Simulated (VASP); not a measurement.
# InP in VASP: notebook, part 2 of 2

VASP 6.6.1. The steps go on from the part before.

### Step 3. Single point, PBE

INCAR

```
  PREC = Accurate
  ENCUT = 400
  EDIFF = 1E-6
  ISMEAR = 0
  SIGMA = 0.02
  LREAL = False
  LASPH = True
  NELM = 120
  ALGO = Normal
  ISIF = 2
  LWAVE = False
  LCHARG = False
  LDIPOL = True
  IDIPOL = 3
  DIPOL = 0.5 0.5 0.500
  GGA = PE
  NBANDS = 16
  GGA_COMPAT = False
  NELMDL = -8
```

KPOINTS

```
Automatic mesh
0
Gamma
  9 9 1
```

POSCAR

```
InP
1.0
    3.9590000000      0.0000000000      0.0000000000
   -1.9795000000      3.4285945736      0.0000000000
    0.0000000000      0.0000000000     28.0000000000
In P
1 1
Direct
    0.3333333333      0.6666666667      0.5153035714
    0.6666666667      0.3333333333      0.4846964286
```

Potentials or basis: VASP PAW PBE potentials, release 64 (In_d, P).

Command:

```bash
> cat potpaw_PBE.64/In_d/POTCAR potpaw_PBE.64/P/POTCAR > POTCAR
> mpirun -np 1 vasp_std > vasp.out
```

OUTCAR:

```text
PREC = Accurate
   ENCUT = 400
   EDIFF = 1E-6
   ISMEAR = 0
   LREAL = False
   LASPH = True
   NELM = 120
   ISIF = 2
   GGA = PE
   NELMDL = -8

 ion  position               nearest neighbor table
   1  0.333  0.667  0.515-   2 2.44   2 2.44   2 2.44
   2  0.667  0.333  0.485-   1 2.44   1 2.44   1 2.44

  LATTYP: Found a hexagonal cell.
 ALAT       =     3.9590000000
 C/A-ratio  =     7.0724930538

  Lattice vectors:

 A1 = (   3.9590000000,   0.0000000000,   0.0000000000)
 A2 = (  -1.9795000000,   3.4285945736,   0.0000000000)
 A3 = (   0.0000000000,   0.0000000000,  28.0000000000)

Analysis of symmetry for initial positions (statically):
=====================================================================
 Subroutine PRICEL returns:
 Original cell was already a primitive cell.

 Routine SETGRP: Setting up the symmetry group for a
 hexagonal supercell.

 Subroutine GETGRP returns: Found  6 space group operations
 (whereof  6 operations were pure point group operations)
 out of a pool of 24 trial point group operations.

The static configuration has the point symmetry C_3v.

Analysis of symmetry for dynamics (positions and initial velocities):
=====================================================================
 Subroutine PRICEL returns:
 Original cell was already a primitive cell.

 Routine SETGRP: Setting up the symmetry group for a
 hexagonal supercell.

 Subroutine GETGRP returns: Found  6 space group operations
 (whereof  6 operations were pure point group operations)
 out of a pool of 24 trial point group operations.

The dynamic configuration has the point symmetry C_3v.

 Subroutine INISYM returns: Found  6 space group operations
 (whereof  6 operations are pure point group operations),
 and found     1 'primitive' translations

----------------------------------------------------------------------------------------

                                     Primitive cell

  volume of cell :     380.0666

[... 100 lines left out ...]
   GGA     = PE    functional components
   LHFCALC =     F    Hartree Fock is set to
   AEXX    =    0.0000 exact exchange contribution
   IVDW    =     0    specifies the selected vdW correction
   LEPSILON=     F    determine dielectric tensor
   LRPA    =     F    only Hartree local field effects (RPA)
 non-spin polarized calculation
 Gauss-broadening in eV      SIGMA  =   0.02
  energy-cutoff  :      400.00
  volume of cell :      380.07
 maximum number of plane-waves:      6957
 NGX is ok and might be reduce to    28
   NGX = 13   NGY = 13   NGZ = 91

 dipolmoment           0.000000      0.000000      0.000004 electrons x Angstroem

 number of electron      17.9999996 magnetization

 dipolmoment           0.000000      0.000000     -0.128705 electrons x Angstroem

 Free energy of the ion-electron system (eV)
  ---------------------------------------------------
  ext. energy  EPLUGINS =         0.00000000
  ---------------------------------------------------
  free energy    TOTEN  =        -7.27004695 eV

  energy without entropy =       -7.27004695  energy(sigma->0) =       -7.27004695

 E-fermi :  -2.9755     XC(G=0):  -1.6770

 val. band max:       -3.0876230752   @ k =   0.0000   0.0000   0.0000
 cond. band min:      -2.0274373577   @ k =   0.4444   0.1111   0.0000
 fundamental gap:      1.0601857175
 Fermi energy:        -2.9754843222

 k-point     1 :       0.0000    0.0000    0.0000
  band No.  band energies     occupation
      1     -17.4801      2.00000
      2     -17.3871      2.00000
      3     -17.3871      2.00000
      4     -17.2351      2.00000
      5     -17.2351      2.00000
      6     -13.9700      2.00000
[... 205 lines left out ...]
      3     -17.3336      2.00000
      4     -17.2351      2.00000
      5     -17.1905      2.00000
      6     -11.9197      2.00000
[... 8 lines left out ...]
     15       4.0995      0.00000
     16       4.7158      0.00000

------------------------ aborting loop because EDIFF is reached ----------------------------------------

 vacuum level on the upper side and lower side of the slab       (xc-potential included)        -0.849         0.831

  FORCE on cell =-STRESS in cart. coord.  units (eV):
  Direction    XX          YY          ZZ          XY          YZ          ZX
  --------------------------------------------------------------------------------------
  -------------------------------------------------------------------------------------
  Total        3.1765828      3.1765828     -0.3242781     -0.0000000      0.0000000     -0.0000000
  in kB       13.3909411     13.3909411     -1.3670001     -0.0000000      0.0000000     -0.0000000
  external PRESSURE =       8.4716274 kB  Pullay stress =       0.0000000 kB

 VOLUME and BASIS-vectors are now :
 -----------------------------------------------------------------------------
  energy-cutoff  :      400.00
  volume of cell :      380.07
      direct lattice vectors                 reciprocal lattice vectors
     3.959000000  0.000000000  0.000000000     0.252589038  0.145832349  0.000000000
    -1.979500000  3.428594574  0.000000000     0.000000000  0.291664698  0.000000000
     0.000000000  0.000000000 28.000000000     0.000000000  0.000000000  0.035714286

 POSITION                                       TOTAL-FORCE (eV/Angst)
 -----------------------------------------------------------------------------------
     -0.00000      2.28573     14.42850         0.000000      0.000000     -0.362031
      1.97950      1.14286     13.57150        -0.000000      0.000000      0.362031
 -----------------------------------------------------------------------------------
    total drift:                                0.000001     -0.000000     -0.000989

  FREE ENERGIE OF THE ION-ELECTRON SYSTEM (eV)
  ---------------------------------------------------
  free  energy   TOTEN  =        -7.2700469489 eV

  energy  without entropy=       -7.2700469489  energy(sigma->0) =       -7.27004695

 vacuum level on the upper side and lower side of the slab         0.393         2.111
```

OSZICAR:

```text
N       E                     dE             d eps       ncg     rms          rms(c)
DAV:   1     0.942388563192E+02    0.94239E+02   -0.59186E+03   464   0.625E+02
DAV:   2     0.137361130331E+01   -0.92865E+02   -0.90085E+02   448   0.195E+02
DAV:   3    -0.784159668970E+01   -0.92152E+01   -0.91516E+01   528   0.649E+01
[... 19 lines left out ...]
DAV:  23    -0.727003246169E+01   -0.13883E-04   -0.29655E-07   384   0.222E-03    0.220E-03
DAV:  24    -0.727003940533E+01   -0.69436E-05   -0.17777E-07   360   0.132E-03    0.103E-03
DAV:  25    -0.727004492032E+01   -0.55150E-05   -0.12128E-07   328   0.101E-03    0.758E-04
DAV:  26    -0.727004638930E+01   -0.14690E-05   -0.16619E-08   432   0.592E-04    0.549E-04
DAV:  27    -0.727004694892E+01   -0.55962E-06   -0.34873E-09   376   0.350E-04
   1 F= -.72700469E+01 E0= -.72700469E+01  d E =-.619043E-17
```

stdout:

```text
POSCAR found type information on POSCAR InP
 POSCAR found :  2 types and       2 ions
 scaLAPACK will be used
 LDA part: xc-table for (Slater+PW92), standard interpolation
 POSCAR, INCAR and KPOINTS ok, starting setup
 FFT: planning ... GRIDC
 FFT: planning ... GRID_SOFT
 FFT: planning ... GRID
 WAVECAR not read
 entering main loop
```

Run time: 2 min. Hardware: 1 thread of Intel Xeon (Emerald Rapids), shared host; peak memory 0.39 GiB.

Results:

- Free energy: -7.2700 eV
- Largest force: 0.362 eV/Å
- Band gap on the k mesh: 1.06 eV (least direct gap 1.33 eV)

Forces in eV/Å, atoms in the order of the input:
```
In   0.000  0.000 -0.362
P    0.000  0.000  0.362
```

Levels at points of the mesh, in eV from the valence-band top:
| k point | band 5 | band 6 | band 7 | band 8 | band 9 | band 10 | band 11 | band 12 | band 13 | band 14 |
| --- | --- | --- | --- | --- | --- | --- | --- | --- | --- | --- |
| (0.00, 0.00, 0.00) | -14.15 | -10.88 | -3.31 | 0.00 | 0.00 | 1.33 | 2.78 | 3.62 | 4.10 | 4.86 |

Caveat: spin-orbit coupling is left out, which moves the levels of the heavy elements.

### Step 4. Single point, PBE

This run uses another cell than the first one.

INCAR

```
SYSTEM = InP
  PREC = Accurate
  ENCUT = 400
  EDIFF = 1E-6
  ISMEAR = 0
  SIGMA = 0.02
  LREAL = .False.
  LASPH = .True.
  NELM = 120
  ALGO = Normal
  ISIF = 2
  LWAVE = .False.
  LCHARG = .True.
  LDIPOL = .True.
  IDIPOL = 3
  DIPOL = 0.5 0.5 0.500
  GGA = PE
  LELF = .True.
  LVHAR = .True.
  LVACPOTAV = .True.
  NBANDS = 16
  GGA_COMPAT = .False.
  NELMDL = -8
```

KPOINTS

```
regular mesh
0
Gamma
  9 9 1
  0 0 0
```

POSCAR

```
InP
1.0
    4.1620000000      0.0000000000      0.0000000000
   -2.0810000000      3.6043977306      0.0000000000
    0.0000000000      0.0000000000     28.0000000000
In P
1 1
Direct
    0.3333333333      0.6666666667      0.5153035714
    0.6666666667      0.3333333333      0.4846964286
```

Command:

```bash
> cat potpaw_PBE.64/In_d/POTCAR potpaw_PBE.64/P/POTCAR > POTCAR
> mpirun -np 1 vasp_std > vasp.out
```

Run time: 1.7 min. Hardware: 1 thread of Intel Xeon 8481C, shared host; peak memory 0.4 GiB.

It converged, with:

```
Free energy            : -7.4070 eV
Largest force          : 0.888 eV/Å
Band gap on the k mesh : 1.29 eV (least direct gap 1.34 eV)
```

Forces in eV/Å, atoms in the order of the input:
```
In   0.000  0.000 -0.888
P    0.000  0.000  0.888
```

Levels at points of the mesh, in eV from the valence-band top:
```tsv
k point	band 6	band 7	band 8	band 9	band 10	band 11	band 12	band 13
(0.00, 0.00, 0.00)	-10.12	-2.79	0.00	0.00	1.34	2.66	4.01	4.50
```

Caveat: spin-orbit coupling is left out, which moves the levels of the heavy elements.

### Step 5. Single point, PBE

This run uses another cell than the first one.

INCAR

```
SYSTEM = InP
PREC = Accurate ; ENCUT = 400
EDIFF = 1E-6 ; ISMEAR = 0
SIGMA = 0.02 ; LREAL = .False.
LASPH = .True. ; NELM = 120
ALGO = Normal ; ISIF = 2
LWAVE = .False. ; LCHARG = .False.
LDIPOL = .True. ; IDIPOL = 3
DIPOL = 0.5 0.5 0.500 ; GGA = PE
NBANDS = 16 ; GGA_COMPAT = .False.
NELMDL = -8
```

KPOINTS is that of step 4.

POSCAR

```
InP
1.0
    4.0260000000      0.0000000000      0.0000000000
   -2.0130000000      3.4866182756      0.0000000000
    0.0000000000      0.0000000000     28.0000000000
In P
1 1
Direct
    0.3333333333      0.6666666667      0.5127500000
    0.6666666667      0.3333333333      0.4872500000
```

Command:

```bash
> cat potpaw_PBE.64/In_d/POTCAR potpaw_PBE.64/P/POTCAR > POTCAR
> mpirun -np 1 vasp_std > vasp.out
```

Wall time 62 s (1 thread of Intel Xeon 8481C, shared host); peak memory 0.4 GiB.

It converged, with:

```yaml
Free_energy: -7.4014 eV
Largest_force: 0.085 eV/Å
Band_gap_on_the_k_mesh: 1.59 eV (least direct gap 1.65 eV)
```

Forces on the atoms (eV/Å):
```
In   0.000  0.000 -0.085
P    0.000  0.000  0.085
```

Levels at points of the mesh, in eV from the valence-band top:
```csv
k point,band 5,band 6,band 7,band 8,band 9,band 10,band 11,band 12,band 13,band 14
"(0.00, 0.00, 0.00)",-13.96,-10.59,-2.74,0.00,0.00,1.65,2.97,4.10,4.60,5.17
```

Caveat: spin-orbit coupling is left out, which moves the levels of the heavy elements.

### Step 6. Single point, PBE

This run uses another cell than the first one.

INCAR

```
PREC = Accurate
ENCUT = 400
EDIFF = 1E-6
ISMEAR = 0
SIGMA = 0.02
LREAL = F
LASPH = T
NELM = 120
ALGO = Normal
ISIF = 2
LWAVE = F
LCHARG = F
LDIPOL = T
IDIPOL = 3
DIPOL = 0.5 0.5 0.500
GGA = PE
NBANDS = 16
GGA_COMPAT = F
NELMDL = -8
```

KPOINTS

```
regular mesh
0
Gamma
  9 9 1
```

POSCAR

```
InP
1.0
    4.0940000000      0.0000000000      0.0000000000
   -2.0470000000      3.5455080031      0.0000000000
    0.0000000000      0.0000000000     28.0000000000
In P
1 1
Direct
    0.3333333333      0.6666666667      0.5178571429
    0.6666666667      0.3333333333      0.4821428571
```

Potentials or basis: VASP PAW PBE potentials, release 64 (In_d, P).

Command:

```bash
> cat potpaw_PBE.64/In_d/POTCAR potpaw_PBE.64/P/POTCAR > POTCAR
> mpirun -np 1 vasp_std > vasp.out
```

Wall time 1.7 min (1 thread of Intel Xeon (Emerald Rapids), shared host); peak memory 0.4 GiB.

The run converged. Its results:

```
Free energy            : -7.2519 eV
Largest force          : 1.319 eV/Å
Band gap on the k mesh : 0.79 eV (least direct gap 1.06 eV)
```

Forces on the atoms (eV/Å):
```
In   0.000  0.000 -1.319
P    0.000  0.000  1.319
```

Levels at points of the mesh, in eV from the valence-band top:
```tsv
k point	band 7	band 8	band 9	band 10	band 11	band 12
(0.00, 0.00, 0.00)	-3.36	0.00	0.00	1.06	2.47	3.53
```

Caveat: semilocal functionals underestimate gaps, and a narrow one can read as zero; spin-orbit coupling is left out, which moves the levels of the heavy elements.

### Step 7. Overview

| cell | gap on the mesh (eV) | largest force (eV/Å) |
| --- | --- | --- |
| a = 3.959, b = 3.959, c = 28.000 Å, angles 90.0, 90.0, 120.0°, 2 atoms, atomic positions A | 1.99 | 0.32 |
| a = 3.959, b = 3.959, c = 28.000 Å, angles 90.0, 90.0, 120.0°, 2 atoms, atomic positions B | 1.06 | 0.36 |
| a = 4.162, b = 4.162, c = 28.000 Å, angles 90.0, 90.0, 120.0°, 2 atoms, atomic positions B | 1.29 | 0.89 |
| a = 4.026, b = 4.026, c = 28.000 Å, angles 90.0, 90.0, 120.0°, 2 atoms, atomic positions C | 1.59 | 0.08 |
| a = 4.094, b = 4.094, c = 28.000 Å, angles 90.0, 90.0, 120.0°, 2 atoms, atomic positions D | 0.79 | 1.32 |

Alike in all rows: task single point; level PBE; potentials or basis VASP PAW PBE potentials, release 64 (In_d, P); no spin polarisation; k mesh 9 × 9 × 1; cutoff (eV) 400; smearing gaussian 0.02 eV.

Caveats: spin-orbit coupling is left out, which moves the levels of the heavy elements; semilocal functionals underestimate gaps, and a narrow one can read as zero (at least some runs).

Total energies depend on the potentials used, so only differences within one code and one set of settings carry meaning.
